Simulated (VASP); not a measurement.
# Ga (C2/c) in VASP: a series of runs

Aim: see how the results for Ga move with the level of theory and the settings. Levels: PBEsol, LDA. Tasks: vibrations by perturbation theory, elastic constants.

Program: VASP 6.6.1. These are calculated values, not measurements. Logs are shortened: lines on timing, memory, paths and dates and some standing lists are left out, and cuts for length are marked.

## Step 1: The cell of the first run

Symmetry: C2/c, No. 15, monoclinic system. The conventional cell has a = 2.766 Å, b = 8.053 Å, c = 3.332 Å, α = 90.00°, β = 92.02°, γ = 90.00°. Ga (site symmetry 2) has 10 Ga at 2.69 to 3.33 Å within 3.5 Å.

## Step 2: Vibrations by perturbation theory, PBEsol

Contents of INCAR:

```
SYSTEM = Ga
PREC = Accurate ; ENCUT = 520
EDIFF = 1E-8 ; ISMEAR = -1
SIGMA = 0.05 ; LREAL = .False.
LASPH = .True. ; NELM = 100
ALGO = Normal ; ISIF = 2
LWAVE = .False. ; LCHARG = .False.
GGA = PS ; IBRION = 8
NSW = 1
```

Contents of KPOINTS:

```
regular mesh
0
Gamma
  7 7 6
  0 0 0
```

Contents of POSCAR:

```
Ga
1.0
    1.3830000000     -4.0265000000      0.0000000000
    1.3830000000      4.0265000000      0.0000000000
   -0.1174474948      0.0000000000      3.3299294416
Ga
2
Direct
    0.1310000000      0.8690000000      0.7500000000
    0.8690000000      0.1310000000      0.2500000000
```

Potentials or basis: VASP PAW PBE potentials, release 64 (Ga_d).

The run is started by

```console
$ cat potpaw_PBE.64/Ga_d/POTCAR > POTCAR
$ mpirun -np 1 vasp_std > vasp.out
```

OUTCAR:

```text
SYSTEM = Ga
   PREC = Accurate
   ENCUT = 520
   EDIFF = 1E-8
   ISMEAR = -1
   LREAL = .False.
   LASPH = .True.
   NELM = 100
   ISIF = 2
   GGA = PS
   IBRION = 8
   NSW = 1

 ion  position               nearest neighbor table
   1  0.131  0.869  0.750-   2 2.69   2 2.69   2 2.86   2 2.86   2 2.92   2 2.92
   2  0.869  0.131  0.250-   1 2.69   1 2.69   1 2.86   1 2.86   1 2.92   1 2.92

  LATTYP: Found a base centered monoclinic cell.
 ALAT       =     2.7660000000
 B/A-ratio  =     2.9114244396
 C/A-ratio  =     1.2046276211
 COS(beta)  =    -0.0352483478

  Lattice vectors:

 A1 = (   1.3830000000,  -4.0265000000,   0.0000000000)
 A2 = (   1.3830000000,   4.0265000000,   0.0000000000)
 A3 = (  -0.1174474948,   0.0000000000,   3.3299294416)

Analysis of symmetry for initial positions (statically):
=====================================================================
 Subroutine PRICEL returns:
 Original cell was already a primitive cell.

 Routine SETGRP: Setting up the symmetry group for a
 base centered monoclinic supercell.

 Subroutine GETGRP returns: Found  4 space group operations
 (whereof  2 operations were pure point group operations)
 out of a pool of  4 trial point group operations.

The static configuration has the point symmetry S_2 .
 The point group associated with its full space group is C_2h.

Analysis of symmetry for dynamics (positions and initial velocities):
=====================================================================
 Subroutine PRICEL returns:
 Original cell was already a primitive cell.

 Routine SETGRP: Setting up the symmetry group for a
 base centered monoclinic supercell.

 Subroutine GETGRP returns: Found  4 space group operations
 (whereof  2 operations were pure point group operations)
 out of a pool of  4 trial point group operations.

The dynamic configuration has the point symmetry S_2 .
 The point group associated with its full space group is C_2h.

 Subroutine INISYM returns: Found  4 space group operations
 (whereof  2 operations are pure point group operations),
 and found     1 'primitive' translations

----------------------------------------------------------------------------------------

                                     Primitive cell

  volume of cell :      37.0864

  direct lattice vectors                    reciprocal lattice vectors
     1.383000000 -4.026500000  0.000000000     0.361532899 -0.124177325  0.012751361
     1.383000000  4.026500000  0.000000000     0.361532899  0.124177325  0.012751361
    -0.117447495  0.000000000  3.329929442     0.000000000  0.000000000  0.300306663

  length of vectors
     4.257392541  4.257392541  3.332000000     0.382476983  0.382476983  0.300306663

  position of ions in fractional coordinates (direct lattice)
     0.131000000  0.869000000  0.750000000
     0.869000000  0.131000000  0.250000000

  ion indices of the primitive-cell ions
   primitive index   ion index
                 1           1
                 2           2

----------------------------------------------------------------------------------------

 KPOINTS: regular mesh

Automatic generation of k-mesh.
 Grid dimensions read from file:
 generate k-points for:    7    7    6

 Generating k-lattice:

  Cartesian coordinates                     Fractional coordinates (reciprocal lattice)
     0.051647557 -0.017739618  0.001821623     0.142857143  0.000000000  0.000000000
     0.051647557  0.017739618  0.001821623     0.000000000  0.142857143  0.000000000
     0.000000000  0.000000000  0.050051111     0.000000000  0.000000000  0.166666667
[... 86 lines left out ...]
   LEPSILON=     F    determine dielectric tensor
   LRPA    =     F    only Hartree local field effects (RPA)
 non-spin polarized calculation
  energy-cutoff  :      520.00
  volume of cell :       37.09
 maximum number of plane-waves:      1015
   NGX = 15   NGY = 15   NGZ = 13

--------------------------------------- Ionic step        1  -------------------------------------------

 number of electron      26.0000006 magnetization

 Free energy of the ion-electron system (eV)
  ---------------------------------------------------
  ext. energy  EPLUGINS =         0.00000000
  ---------------------------------------------------
  free energy    TOTEN  =        -6.63601604 eV

  energy without entropy =       -6.62794882  energy(sigma->0) =       -6.63198243

 E-fermi :   5.5188     XC(G=0): -11.1967

 val. band max:        5.5029331620   @ k =   0.2857   0.1429   0.5000
 cond. band min:       5.5414743394   @ k =  -0.1429   0.4286   0.1667
 fundamental gap:      0.0385411773
 Fermi energy:         5.5188062005

 k-point     1 :       0.0000    0.0000    0.0000
  band No.  band energies     occupation
      1      -9.5924      2.00000
      2      -9.5852      2.00000
      3      -9.5497      2.00000
      4      -9.5247      2.00000
      5      -9.2485      2.00000
      6      -9.2471      2.00000
[... 457 lines left out ...]
      4      -9.4045      2.00000
      5      -9.3968      2.00000
      6      -9.2701      2.00000
[... 9 lines left out ...]
     16       8.3353      0.00000
     17      14.5134      0.00000

 [... further k-points ...]

------------------------ aborting loop because EDIFF is reached ----------------------------------------

  FORCE on cell =-STRESS in cart. coord.  units (eV):
  Direction    XX          YY          ZZ          XY          YZ          ZX
  --------------------------------------------------------------------------------------
  -------------------------------------------------------------------------------------
  Total       -0.4743257     -0.0513974     -0.4780188      0.0000000      0.0000000     -0.1176865
  in kB      -20.4914338     -2.2204303    -20.6509772      0.0000000      0.0000000     -5.0841976
  external PRESSURE =     -14.4542804 kB  Pullay stress =       0.0000000 kB

 VOLUME and BASIS-vectors are now :
 -----------------------------------------------------------------------------
  energy-cutoff  :      520.00
  volume of cell :       37.09
      direct lattice vectors                 reciprocal lattice vectors
     1.383000000 -4.026500000  0.000000000     0.361532899 -0.124177325  0.012751361
     1.383000000  4.026500000  0.000000000     0.361532899  0.124177325  0.012751361
    -0.117447495  0.000000000  3.329929442     0.000000000  0.000000000  0.300306663

 POSITION                                       TOTAL-FORCE (eV/Angst)
 -----------------------------------------------------------------------------------
      1.29491      2.97156      2.49745         0.000000     -0.140265     -0.000000
      1.35364     -2.97156      0.83248        -0.000000      0.140265      0.000000
 -----------------------------------------------------------------------------------
    total drift:                                0.000000      0.000000     -0.000000

  FREE ENERGIE OF THE ION-ELECTRON SYSTEM (eV)
  ---------------------------------------------------
  free  energy   TOTEN  =        -6.6360160388 eV

  energy  without entropy=       -6.6279488225  energy(sigma->0) =       -6.63198243

[... ionic steps 2 to 3 ...]

--------------------------------------- Ionic step        4  -------------------------------------------

------------------------ aborting loop because EDIFF is reached ----------------------------------------

--------------------------------------- Ionic step        5  -------------------------------------------

------------------------ aborting loop because EDIFF is reached ----------------------------------------

--------------------------------------- Ionic step        6  -------------------------------------------

 Free energy of the ion-electron system (eV)
  ---------------------------------------------------
  ---------------------------------------------------
  free energy    TOTEN  =        -0.16338864 eV

  energy without entropy =       -0.16338864

------------------------ aborting loop because EDIFF is reached ----------------------------------------

 INTERNAL STRAIN TENSOR  FOR ION    1  DIRECTION 3   (eV/Angst):
 -----------------------------------------------------------------------------
     0.00442 -0.35892 -0.00059
    -0.24314 -0.00079  1.15762
     0.00074  1.10035 -0.00260

 INTERNAL STRAIN TENSOR FOR ION    2 for displacements in x,y,z  (eV/Angst):
          X           Y           Z          XY          YZ          ZX
  --------------------------------------------------------------------------------
  x     0.00000     0.00000     0.00000     0.76942     0.22185     0.00000
  y     2.54543    -1.82401    -1.52183     0.00000     0.00000    -1.16672
  z     0.00000     0.00000     0.00000     0.24314    -1.10035     0.00000

 SECOND DERIVATIVES (NOT SYMMETRIZED)
 ------------------------------------
               1X          1Y          1Z          2X          2Y          2Z
  1X    -0.097803    0.000000   -0.073039    0.097803    0.000000    0.073039
  1Y     0.000000   -4.781289    0.000000    0.000000    4.781289    0.000000
  1Z    -0.073029    0.000000   -2.061784    0.073029    0.000000    2.061784
  2X     0.097803    0.000000    0.073039   -0.097803    0.000000   -0.073039
  2Y     0.000000    4.781289    0.000000    0.000000   -4.781289    0.000000
  2Z     0.073029    0.000000    2.061784   -0.073029    0.000000   -2.061784

 Eigenvectors and eigenvalues of the dynamical matrix
 ----------------------------------------------------

   1 f  =    5.789622 THz    36.377266 2PiTHz  193.120994 cm-1    23.943941 meV
             X         Y         Z           dx          dy          dz
      1.294914  2.971557  2.497447     0.000000   -0.707107    0.000000
      1.353638 -2.971557  0.832482     0.000000    0.707107   -0.000000
[... 21 lines left out ...]
   6 f  =    0.000000 THz     0.000000 2PiTHz    0.000000 cm-1     0.000000 meV
             X         Y         Z           dx          dy          dz
      1.294914  2.971557  2.497447     0.706240   -0.034939    0.002147
      1.353638 -2.971557  0.832482     0.706240   -0.034939    0.002147

--------------------------------------------------------------------------------------------------------

 ELASTIC MODULI CONTR FROM IONIC RELAXATION (kBar)
 Direction    XX          YY          ZZ          XY          YZ          ZX
 --------------------------------------------------------------------------------
 XX         -58.5427     41.9507     35.0007      0.0000      0.0000     26.8336
 YY          41.9507    -30.0611    -25.0809     -0.0000     -0.0000    -19.2285
 ZZ          35.0007    -25.0809    -20.9257     -0.0000     -0.0000    -16.0429
 XY           0.0000     -0.0000     -0.0000   -263.8679    -84.4290     -0.0000
 YZ           0.0000     -0.0000     -0.0000    -84.4290    -56.2355     -0.0000
 ZX          26.8336    -19.2285    -16.0429     -0.0000     -0.0000    -12.2995
 --------------------------------------------------------------------------------
```

Run time: 4.7 min. Hardware: 1 thread of Intel Xeon 6975P-C (Granite Rapids), shared host; peak memory 0.35 GiB.

What came out:

```
Highest phonon frequency at Γ : 193 cm⁻¹
```

Phonon frequencies in cm⁻¹ (negative: imaginary):
| q point | frequencies |
| --- | --- |
| (0.000, 0.000, 0.000) | 0 0 0 27 127 193 |

Caveat: the cell stands under pressure or tension, which shifts response properties; the PAW data sets were made with another functional, which shifts forces and pressure a little.

## Step 3: Elastic constants, LDA

Contents of INCAR:

```
PREC = Accurate
ENCUT = 600
EDIFF = 1E-8
ISMEAR = -1
SIGMA = 0.05
LREAL = False
LASPH = True
NELM = 60
ALGO = Fast
ISIF = 3
LWAVE = False
LCHARG = False
IBRION = 6
NFREE = 2
POTIM = 0.015
NSW = 1
```

Contents of KPOINTS:

```
Automatic mesh
0
Gamma
  7 7 6
```

POSCAR is that of step 2.

Potentials or basis: VASP PAW LDA potentials, release 64 (Ga_d).

The run is started by

```console
$ cat potpaw_LDA.64/Ga_d/POTCAR > POTCAR
$ mpirun -np 1 vasp_std > vasp.out
```

OUTCAR:

```text
PREC = Accurate
   ENCUT = 600
   EDIFF = 1E-8
   ISMEAR = -1
   LREAL = False
   LASPH = True
   NELM = 60
   ISIF = 3
   IBRION = 6
   NFREE = 2
   POTIM = 0.015
   NSW = 1

 ion  position               nearest neighbor table
   1  0.131  0.869  0.750-   2 2.69   2 2.69   2 2.86   2 2.86   2 2.92   2 2.92
   2  0.869  0.131  0.250-   1 2.69   1 2.69   1 2.86   1 2.86   1 2.92   1 2.92

[... 955 lines left out ...]
      1.294914  2.971557  2.497447    -0.283945    0.525296    0.378733
      1.353638 -2.971557  0.832482    -0.283945    0.525296    0.378733

   6 f/i=    0.000000 THz     0.000000 2PiTHz    0.000002 cm-1     0.000000 meV
             X         Y         Z           dx          dy          dz
      1.294914  2.971557  2.497447     0.015502   -0.407908    0.577383
      1.353638 -2.971557  0.832482     0.015502   -0.407908    0.577383

--------------------------------------------------------------------------------------------------------

 ELASTIC MODULI CONTR FROM IONIC RELAXATION (kBar)
 Direction    XX          YY          ZZ          XY          YZ          ZX
 --------------------------------------------------------------------------------
 XX         -56.1123     40.2150     35.0378      0.0000      0.0000     25.2258
 YY          40.2150    -28.8215    -25.1112     -0.0000     -0.0000    -18.0790
 ZZ          35.0378    -25.1112    -21.8785     -0.0000     -0.0000    -15.7516
 XY           0.0000     -0.0000     -0.0000    -36.6486    -24.3435     -0.0000
 YZ           0.0000     -0.0000     -0.0000    -24.3435    -60.0355     -0.0000
 ZX          25.2258    -18.0790    -15.7516     -0.0000     -0.0000    -11.3405
 --------------------------------------------------------------------------------

 TOTAL ELASTIC MODULI (kBar)
 Direction    XX          YY          ZZ          XY          YZ          ZX
 --------------------------------------------------------------------------------
 XX         189.4615    419.4991    956.0183      0.0000      0.0000   -179.5150
 YY         419.4991    754.7413    183.4357     -0.0000     -0.0000    -92.1497
 ZZ         956.0183    183.4357    456.7604     -0.0000     -0.0000    208.9600
 XY           0.0000     -0.0000     -0.0000    267.7477   -119.6180     -0.0000
 YZ           0.0000     -0.0000     -0.0000   -119.6180     94.5781     -0.0000
 ZX        -179.5150    -92.1497    208.9600     -0.0000     -0.0000   -135.3757
 --------------------------------------------------------------------------------
```

It took 11 min on 1 thread of Intel Xeon 6975P-C (Granite Rapids), shared host; peak memory 0.34 GiB.

Results:

* Voigt bulk modulus: 47 GPa
* Highest phonon frequency at Γ: 186 cm⁻¹

Phonon frequencies in cm⁻¹ (negative: imaginary):
```csv
q point,frequencies
"(0.000, 0.000, 0.000)",0 0 0 26 118 186
```

Elastic tensor in Voigt notation (GPa, in the Cartesian axes of the cell as first typed):
```
 15  39  92   0 -18   0
 39  73  15   0  -9   0
 92  15  42   0  21   0
  0   0   0   9   0 -12
-18  -9  21   0 -14   0
  0   0   0 -12   0  27
```

Clamped-ion elastic tensor (GPa):
```
 20  35  88   0 -20   0
 35  76  18   0  -7   0
 88  18  44   0  22   0
  0   0   0  15   0 -10
-20  -7  22   0 -12   0
  0   0   0 -10   0  30
```

Note on the elastic constants: the pressures along x, y and z are −4.2, −2.4 and −3.8 GPa, with shear stresses of up to 0.50 GPa, from OUTCAR's first "in kB" line. That line isn't among those quoted here. By the convention of its IBRION = 6 tables, VASP leaves the pressure out of the nine constants of the upper-left block (C11, C12, …, C33). The slopes of stress against strain, which give the moduli and decide stability, include it. So each of those nine had the mean of the pressures along its two axes added, and the others, such as C44, are unchanged. For a stress that isn't hydrostatic this is approximate, and the constants may still be off by about 1.8 GPa. That makes C11 15 GPa in place of 19, and the Voigt bulk modulus 47 GPa in place of 50. The table in the OUTCAR excerpt is as VASP printed it.

Caveat: the cell is under stress, which shifts elastic constants; the elastic tensor has a negative eigenvalue, so either the cell is unstable as it stands or the mesh is too thin.
